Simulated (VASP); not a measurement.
# InAs: single point with LDA

System: InAs, a slab with vacuum.

```
CELL_PARAMETERS angstrom
4.26177 0.00000 0.00000
0.00000 6.02706 0.00000
0.00000 0.00000 20.26180
ATOMIC_POSITIONS crystal
In 0.25000 0.12500 0.39483
In 0.75000 0.62500 0.50000
In 0.25000 0.12500 0.60517
As 0.75000 0.87500 0.39483
As 0.25000 0.37500 0.50000
As 0.75000 0.87500 0.60517
```

```
Program                 : VASP 6.6.1
Task                    : single point
Functional              : LDA
Potentials or basis     : VASP PAW LDA potentials, release 64 (In_d, As)
Cutoff                  : 520 eV
k mesh                  : 6 × 5 × 1
Occupations             : fermi-dirac, width 0.02 eV
Spin                    : no spin polarisation
Dipole correction       : yes
k mesh for the DOS      : 9 × 8 × 1
Occupations for the DOS : tetrahedron
Further INCAR settings  : ALGO = Normal; EDIFF = 1e-07; NBANDS = 36
```

```yaml
Valence_electrons_inside_the_program's_atomic_spheres: In 11.41, 11.50 (each value once); As 2.76, 2.81 (each value once)
```

Levels at points of the mesh, in eV from the valence-band top:
```
           k point  band 24  band 25  band 26  band 27  band 28  band 29  band 30  band 31
(0.00, 0.00, 0.00)    -1.66    -0.79    -0.49    -0.15     0.23     1.56     2.03     2.58
(0.00, 0.50, 0.00)    -1.00    -0.75    -0.74    -0.20     0.27     0.70     2.35     2.43
```

It took 18 min on 1 thread of Intel Xeon 8259CL (shared host), peak memory 0.61 GiB.

Caveat: spin-orbit coupling is left out, which moves the levels of the heavy elements.
